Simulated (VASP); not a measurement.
# PaTe (R-3m) in VASP: further runs

PaTe is run at these levels: PBE; tasks: single point.

Everything below comes from runs of VASP 6.6.1. Logs are shortened: lines on timing, memory, paths and dates and some standing lists are left out, and cuts for length are marked.

### 1 The cell of the first run

It takes space group R-3m (No. 166, trigonal). The conventional cell has a = 4.034 Å, b = 4.034 Å, c = 12.129 Å, α = 90.00°, β = 90.00°, γ = 120.00°. Pa (site symmetry -3m) has 6 Te at 3.08 Å and 6 Pa at 4.03 Å within 4.1 Å. Within 4.1 Å of Te (site symmetry -3m) lie 6 Pa at 3.08 Å and 6 Te at 4.03 Å.

### 2 Single point, PBE, collinear spin

File INCAR:

```
PREC = Accurate ; ENCUT = 500
EDIFF = 1E-6 ; ISMEAR = 0
SIGMA = 0.05 ; LREAL = F
LASPH = T ; NELM = 200
ALGO = Normal ; ISIF = 2
LWAVE = F ; LCHARG = T
ISPIN = 2 ; MAGMOM = 0.86 -0.86 0 0
LORBIT = 11 ; LMAXMIX = 6
GGA = PE ; LELF = T
LVHAR = T ; NBANDS = 31
GGA_COMPAT = F
```

File KPOINTS:

```
regular mesh
0
Gamma
  10 10 5
```

File POSCAR:

```
PaTe
1.0
    2.0171038405     -1.1645754455      8.0857762673
   -2.0171038405     -1.1645754455      8.0857762673
    0.0000000000     -4.6583017813      8.0857762672
Pa Te
2 2
Direct
    0.5000000000      0.5000000000      0.7500000000
    0.5000000000      0.5000000000      0.2500000000
    0.0000000232      0.0000000232     -0.0000000116
   -0.0000000232     -0.0000000232      0.5000000116
```

Potentials or basis: VASP PAW PBE potentials, release 64 (Pa, Te).

Command:

```
cat potpaw_PBE.64/Pa/POTCAR potpaw_PBE.64/Te/POTCAR > POTCAR
mpirun -np 1 vasp_std > vasp.out
```

OUTCAR:

```text
PREC = Accurate
   ENCUT = 500
   EDIFF = 1E-6
   ISMEAR = 0
   LREAL = F
   LASPH = T
   NELM = 200
   ISIF = 2
   ISPIN = 2
   LORBIT = 11
   GGA = PE

 ion  position               nearest neighbor table
   1  0.500  0.500  0.750-   3 3.08   4 3.08   3 3.08   4 3.08   4 3.08   3 3.08
   2  0.500  0.500  0.250-   3 3.08   4 3.08   3 3.08   3 3.08   4 3.08   4 3.08
   3  0.000  0.000  1.000-   2 3.08   2 3.08   2 3.08   1 3.08   1 3.08   1 3.08
   4  1.000  1.000  0.500-   2 3.08   2 3.08   2 3.08   1 3.08   1 3.08   1 3.08

  LATTYP: Found a trigonal (rhomboedric) cell.
 ALAT       =     8.4145541603
 COS(alpha) =     0.8850724131

  Lattice vectors:

 A1 = (   0.0000000000,   2.3291508903,   8.0857762674)
 A2 = (  -2.0171038405,  -1.1645754455,   8.0857762673)
 A3 = (   2.0171038405,  -1.1645754455,   8.0857762673)

Analysis of symmetry for initial positions (statically):
=====================================================================
 Subroutine PRICEL returns following result:

  LATTYP: Found a trigonal (rhomboedric) cell.
 ALAT       =     4.6658212924
 COS(alpha) =     0.6262077379
[... 12 lines left out ...]
 Subroutine GETGRP returns: Found 12 space group operations
 (whereof 12 operations were pure point group operations)
 out of a pool of 12 trial point group operations.

The static configuration has the point symmetry D_3d.

Analysis of symmetry for dynamics (positions and initial velocities):
=====================================================================
 Subroutine PRICEL returns following result:

  LATTYP: Found a trigonal (rhomboedric) cell.
 ALAT       =     4.6658212924
 COS(alpha) =     0.6262077379
[... 12 lines left out ...]
 Subroutine GETGRP returns: Found 12 space group operations
 (whereof 12 operations were pure point group operations)
 out of a pool of 12 trial point group operations.

The dynamic configuration has the point symmetry D_3d.

Analysis of structural, dynamic, and magnetic symmetry:
=====================================================================
 Subroutine PRICEL returns following result:

  LATTYP: Found a trigonal (rhomboedric) cell.
 ALAT       =     4.6658212924
 COS(alpha) =     0.6262077379
[... 12 lines left out ...]
 Subroutine GETGRP returns: Found 12 space group operations
 (whereof 12 operations were pure point group operations)
 out of a pool of 12 trial point group operations.

The overall configuration has the point symmetry D_3d.

 Subroutine INISYM returns: Found 12 space group operations
 (whereof 12 operations are pure point group operations),
 and found     2 'primitive' translations

----------------------------------------------------------------------------------------

                                     Primitive cell

  volume of cell :      56.9822

  direct lattice vectors                    reciprocal lattice vectors
    -2.017103840  1.164575445  4.042888134    -0.247880149  0.143113671  0.082449309
     0.000000000 -2.329150891  4.042888134     0.000000000 -0.286227341  0.082449309
     2.017103841  1.164575445  4.042888134     0.247880149  0.143113671  0.082449309

  length of vectors
     4.665821292  4.665821292  4.665821292     0.297865707  0.297865707  0.297865707

  position of ions in fractional coordinates (direct lattice)
     0.500000000  0.500000000  0.500000000
     0.000000023  0.000000023  0.000000023

  ion indices of the primitive-cell ions
   primitive index   ion index
                 1           1
                 2           3

----------------------------------------------------------------------------------------

 KPOINTS: regular mesh

Automatic generation of k-mesh.
 Grid dimensions read from file:
 generate k-points for:   10   10    5

 Generating k-lattice:

  Cartesian coordinates                     Fractional coordinates (reciprocal lattice)
     0.024788015  0.014311367  0.008244931     0.100000000  0.000000000  0.000000000
    -0.024788015  0.014311367  0.008244931     0.000000000  0.100000000  0.000000000
     0.000000000 -0.057245468 -0.008244931     0.000000000  0.000000000  0.200000000

  Length of vectors
     0.029786571  0.029786571  0.057836170

  Shift w.r.t. Gamma in fractional coordinates (k-lattice)
     0.000000000  0.000000000  0.000000000

 Subroutine IBZKPT returns following result:
 ===========================================

 Found     58 irreducible k-points:

 Following reciprocal coordinates:
            Coordinates               Weight
  0.000000  0.000000  0.000000      1.000000
  0.100000  0.000000  0.000000      6.000000
  0.200000  0.000000  0.000000      6.000000
  0.300000  0.000000  0.000000      6.000000
  0.400000 -0.000000 -0.000000      6.000000
  0.500000  0.000000  0.000000      3.000000
[... 16 lines left out ...]
  0.300000  0.300000  0.000000      6.000000
  0.400000  0.300000  0.000000     12.000000
 [... further k-points ...]
   k-points           NKPTS =     58   k-points in BZ     NKDIM =     58   number of bands    NBANDS=     31
   number of dos      NEDOS =    301   number of ions     NIONS =      4
   total plane-waves  NPLWV = 286720
   dimension x,y,z NGX =    64 NGY =   64 NGZ =   70
   dimension x,y,z NGXF=   128 NGYF=  128 NGZF=  140
   ions per type =               2   2
   NGX,Y,Z   is equivalent  to a cutoff of  12.64, 12.64, 12.47 a.u.
   NGXF,Y,Z  is equivalent  to a cutoff of  25.29, 25.29, 24.94 a.u.
 SYSTEM =  unknown system
   PREC   = accura    normal or accurate (medium, high low for compatibility)
   ISTART =      0    job   : 0-new  1-cont  2-samecut
   ICHARG =      2    charge: 1-file 2-atom 10-const
   ISPIN  =      2    spin polarized calculation?
   LNONCOLLINEAR =      F non collinear calculations
   LSORBIT =      F    spin-orbit coupling
   LASPH  =      T    aspherical Exc in radial PAW
   ENCUT  =  500.0 eV  36.75 Ry    6.06 a.u.  15.34 15.34 17.01*2*pi/ulx,y,z
   NELM   =    200;   NELMIN=  2; NELMDL= -5     # of ELM steps
   EDIFF  = 0.1E-05   stopping-criterion for ELM
   LREAL  =      F    real-space projection
   EDIFFG = 0.1E-04   stopping-criterion for IOM
   NSW    =      0    number of steps for IOM
   IBRION =     -1    ionic relax: 0-MD 1-quasi-New 2-CG
   NFREE  =      0    steps in history (QN), initial steepest desc. (CG)
   ISIF   =      2    stress and relaxation
   ISYM   =      2    0-nonsym 1-usesym 2-fastsym
   POTIM  = 0.5000    time-step for ionic-motion
   TEBEG  =    0.0;   TEEND  =   0.0 temperature during run
   PSTRESS=    0.0 pullay stress
   NELECT =      38.0000    total number of electrons
   NUPDOWN=      -1.0000    fix difference up-down
   EMIN   =  10.00;   EMAX   =-10.00  energy-range for DOS
[... 5 lines left out ...]
     AMIX     =   0.40;   BMIX     =  1.00
     AMIX_MAG =   1.60;   BMIX_MAG =  1.00
  volume/ion in A,a.u.               =      28.49       192.27
  Fermi-wavevector in a.u.,A,eV,Ry     =   1.135219  2.145253 17.534137  1.288723
  Thomas-Fermi vector in A             =   2.271924
   LORBIT       =     11    0 simple, 1 ext, 2 COOP (PROOUT), +10 PAW based schemes
   GGA     = PE    functional components
   LHFCALC =     F    Hartree Fock is set to
   AEXX    =    0.0000 exact exchange contribution
   IVDW    =     0    specifies the selected vdW correction
   LEPSILON=     F    determine dielectric tensor
   LRPA    =     F    only Hartree local field effects (RPA)
 spin polarized calculation
 Gauss-broadening in eV      SIGMA  =   0.05
  energy-cutoff  :      500.00
  volume of cell :      113.96
 maximum number of plane-waves:      2927
 NGX is ok and might be reduce to    64
   NGX = 31   NGY = 31   NGZ = 35

 number of electron      38.0000000 magnetization      -0.0000000

 number of electron      38.0000002 magnetization       0.0000000

 Free energy of the ion-electron system (eV)
  ---------------------------------------------------
  ext. energy  EPLUGINS =         0.00000000
  ---------------------------------------------------
  free energy    TOTEN  =       -27.45849703 eV

  energy without entropy =      -27.44863322  energy(sigma->0) =      -27.45356512

 E-fermi :  10.3253     XC(G=0): -10.6975

 val. band max:       10.3238872714   @ k =   0.5000   0.3000   0.2000
 cond. band min:      10.3287028150   @ k =   0.4000   0.3000   0.0000
 fundamental gap:      0.0048155436
 Fermi energy:        10.3253406379

 spin component 1

 k-point     1 :       0.0000    0.0000    0.0000
  band No.  band energies     occupation
      1     -32.3740      1.00000
      2     -31.8867      1.00000
      3      -9.3730      1.00000
      4      -8.6973      1.00000
      5      -8.6310      1.00000
      6      -8.6310      1.00000
[... 805 lines left out ...]
     30      11.3929      0.00000
     31      11.5792      0.00000

 [... further k-points ...]

 spin component 2

 k-point     1 :       0.0000    0.0000    0.0000
  band No.  band energies     occupation
      1     -32.3740      1.00000
      2     -31.8867      1.00000
      3      -9.3730      1.00000
      4      -8.6973      1.00000
      5      -8.6310      1.00000
      6      -8.6310      1.00000
[... 805 lines left out ...]
     30      11.3929      0.00000
     31      11.5792      0.00000

 [... further k-points ...]

------------------------ aborting loop because EDIFF is reached ----------------------------------------

  FORCE on cell =-STRESS in cart. coord.  units (eV):
  Direction    XX          YY          ZZ          XY          YZ          ZX
  --------------------------------------------------------------------------------------
  -------------------------------------------------------------------------------------
  Total        0.3897446      0.3897446      0.4135662      0.0000000     -0.0000000      0.0000000
  in kB        5.4792592      5.4792592      5.8141565      0.0000000     -0.0000000      0.0000000
  external PRESSURE =       5.5908916 kB  Pullay stress =       0.0000000 kB

 VOLUME and BASIS-vectors are now :
 -----------------------------------------------------------------------------
  energy-cutoff  :      500.00
  volume of cell :      113.96
      direct lattice vectors                 reciprocal lattice vectors
     2.017103840 -1.164575445  8.085776267     0.247880149  0.143113671  0.082449309
    -2.017103840 -1.164575445  8.085776267    -0.247880149  0.143113671  0.082449309
     0.000000000 -4.658301781  8.085776267     0.000000000 -0.286227341 -0.041224655

 POSITION                                       TOTAL-FORCE (eV/Angst)
 -----------------------------------------------------------------------------------
      0.00000     -4.65830     14.15011        -0.000000     -0.000000      0.000000
      0.00000     -2.32915     10.10722        -0.000000      0.000000      0.000000
      0.00000     -4.65830      8.08578         0.000000      0.000000      0.000000
      0.00000     -4.65830     20.21444         0.000000      0.000000     -0.000000
 -----------------------------------------------------------------------------------
    total drift:                                0.000000     -0.000000     -0.000000

  FREE ENERGIE OF THE ION-ELECTRON SYSTEM (eV)
  ---------------------------------------------------
  free  energy   TOTEN  =       -27.4584970319 eV

  energy  without entropy=      -27.4486332168  energy(sigma->0) =      -27.45356512

 total charge

# of ion       s       p       d       f       tot
--------------------------------------------------
    1        2.121   5.841   1.109   1.495  10.567
    2        2.121   5.841   1.109   1.495  10.567
    3        1.340   2.118   0.078   0.000   3.536
    4        1.340   2.118   0.078   0.000   3.536
--------------------------------------------------
tot          6.924  15.917   2.376   2.990  28.207

 magnetization (x)

# of ion       s       p       d       f       tot
--------------------------------------------------
    1        0.014   0.021   0.103   0.755   0.894
    2       -0.014  -0.021  -0.103  -0.755  -0.894
    3        0.000   0.000   0.000   0.000   0.000
    4        0.000   0.000   0.000   0.000   0.000
--------------------------------------------------
tot          0.000   0.000   0.000   0.000   0.000
```

Wall time 74 min (1 thread of Intel Xeon 8259CL, shared host); peak memory 1 GiB.

Results:

```yaml
Free_energy: -27.4585 eV
Pressure: 0.6 GPa
Band_gap_on_the_k_mesh: zero (filled and empty bands overlap)
Net_moment: 0.00 μB per cell
Site_moments: Pa +0.89, -0.89; Te +0.00 μB
Valence_electrons_inside_the_program's_atomic_spheres: Pa 10.57; Te 3.54
```

Caveat: spin-orbit coupling is left out, which moves the levels of the heavy elements.

### 3 Single point, PBE, collinear spin (28.14 Å³/atom)

This run uses another cell than the first one, of 28.14 Å³/atom.

File INCAR:

```
SYSTEM = PaTe
  ALGO = Normal
  EDIFF = 1E-6
  ENCUT = 500
  GGA = PE
  GGA_COMPAT = .False.
  ISIF = 2
  ISMEAR = 0
  ISPIN = 2
  LASPH = .True.
  LCHARG = .True.
  LELF = .True.
  LMAXMIX = 6
  LORBIT = 11
  LREAL = .False.
  LVHAR = .True.
  LWAVE = .False.
  MAGMOM = 0.89 -0.89 0 0
  NBANDS = 31
  NELM = 200
  PREC = Accurate
  SIGMA = 0.05
```

File KPOINTS:

```
k-points
0
Gamma
  10 10 5
  0 0 0
```

File POSCAR:

```
PaTe
1.0
    2.0089770916     -1.1598834649      8.0514567211
   -2.0089770916     -1.1598834649      8.0514567211
    0.0000000000     -4.6395338588      8.0514567210
Pa Te
2 2
Direct
    0.5000000000      0.5000000000      0.7500000000
    0.5000000000      0.5000000000      0.2500000000
    0.0000011182      0.0000011182     -0.0000005591
   -0.0000011182     -0.0000011182      0.5000005591
```

Potentials or basis: VASP PAW PBE potentials, release 64 (Pa, Te).

Command:

```
cat potpaw_PBE.64/Pa/POTCAR potpaw_PBE.64/Te/POTCAR > POTCAR
mpirun -np 1 vasp_std > vasp.out
```

Run time: 41 min. Hardware: 1 thread of Intel Xeon 8259CL, shared host; peak memory 1 GiB.

Results (log left out):

| Item | Value |
| --- | --- |
| Free energy | -27.4488 eV |
| Pressure | 1.6 GPa |
| Band gap on the k mesh | zero (filled and empty bands overlap) |
| Net moment | 0.00 μB per cell |
| Site moments | Pa +0.84, -0.84; Te +0.00 μB |
| Valence electrons inside the program's atomic spheres | Pa 10.59; Te 3.54 |

Stress tensor (GPa, compression positive):
```
1.54 0.00 0.00
0.00 1.54 0.00
0.00 0.00 1.75
```

Levels at points of the mesh, in eV from the Fermi level:
Spin up:
```
           k point  band 15  band 16  band 17  band 18  band 19  band 20  band 21  band 22  band 23  band 24
(0.00, 0.00, 0.00)    -2.40    -2.40    -1.78    -0.39     0.00     0.07     0.07     0.30     0.30     0.47
(0.50, 0.00, 0.00)    -3.02    -2.68    -2.41    -0.20    -0.01     0.09     0.48     0.54     0.55     0.56
```
Spin down:
```
           k point  band 17  band 18  band 19  band 20  band 21  band 22
(0.00, 0.00, 0.00)    -1.78    -0.39     0.00     0.07     0.07     0.30
(0.50, 0.00, 0.00)    -2.41    -0.20    -0.01     0.09     0.48     0.54
```

Caveat: spin-orbit coupling is left out, which moves the levels of the heavy elements.
